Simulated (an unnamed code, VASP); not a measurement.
# One calculation of Cd, two programs

INCAR

```
SYSTEM = Cd
ALGO     = Normal         ! electronic algorithm
EDIFF    = 1E-6           ! SCF threshold, eV
ENCUT    = 520            ! plane-wave cutoff, eV
ISIF     = 2              ! what is computed and relaxed
ISMEAR   = -1             ! smearing method
LASPH    = .TRUE.         ! aspherical terms in the spheres
LCHARG   = .FALSE.        ! write CHGCAR
LREAL    = .FALSE.        ! projectors in reciprocal space
LWAVE    = .FALSE.        ! write WAVECAR
NBANDS   = 19             ! bands
NELM     = 80             ! most SCF steps
PREC     = Accurate       ! precision mode
SIGMA    = 0.1            ! smearing width, eV
```

File KPOINTS:

```
k-points
0
G
  13 13 6
  0 0 0
```

File POSCAR:

```
Cd
1.0
    2.8818641727      0.0000000000      0.0000000000
   -1.4409320863      2.4957675838      0.0000000000
    0.0000000000      0.0000000000      5.6383707528
Cd
2
Direct
    0.3333333333      0.6666666667      0.2500000000
    0.6666666667      0.3333333333      0.7500000000
```

Input for the unnamed code:

```yaml
crystal:
  lattice:
    - [2.8818641727, 0.0, 0.0]
    - [-1.4409320863, 2.4957675838, 0.0]
    - [0.0, 0.0, 5.6383707528]
  atoms:
    - { symbol: Cd, position: [0.3333333333, 0.6666666667, 0.25] }
    - { symbol: Cd, position: [0.6666666667, 0.3333333333, 0.75] }
hamiltonian:
  xc: lda
  pseudopotentials:
    kind: paw
    paw:
      Cd: "pseudopotentials/Cd.paw"
basis:
  ecutwfc: 500
  fft_grid_basis: typed
kpoints:
  mp_grid: { grid: [13, 13, 6], shift: [0, 0, 0] }
magnetization:
  spin_polarized: false
scf:
  occupations: { method: fermi_dirac, width: 0.1 }
  lower_state_search: "off"
output:
  stress: true
```

Alike in both runs: task single point; functional LDA; k mesh 13 × 13 × 6; occupations fermi-dirac, width 0.1 eV; no spin polarisation.

|  | VASP | unnamed code |
| --- | --- | --- |
| version | VASP 6.6.1 | unnamed code |
| potentials or method | VASP PAW LDA potentials, release 64 (Cd), cutoff 520 eV | plane waves (500 eV) with PAW, scalar-relativistic |
| valence electrons in the cell | 24 | 40 |

```csv
,VASP,unnamed code,unnamed code less VASP
pressure (GPa),0.8,0.1,-0.71
"traceless stress, the component that is largest in VASP (GPa)",-2.29,-1.90,+0.387
```

LDA's correlation is that of Perdew and Zunger in VASP and of Perdew and Wang (1992) in the unnamed code. VASP's potentials hold 24 valence electrons a cell and the unnamed code's 40, so a difference there can come from the potentials and not from the codes.

How long it took:

- unnamed code: 3 s of wall time on 2 threads of an Intel Xeon Platinum 8375C (Ice Lake), started by `dft run input.yaml --threads 2 --pin off --max-ram 5120MiB --backend cpu --events-out ev --progress --plain --runs-dir out`.

Each run was timed once on a shared host, so it is rough. A run may also have computed things that aren't shown. The unnamed code was a development build. These times show the scale of the cost.
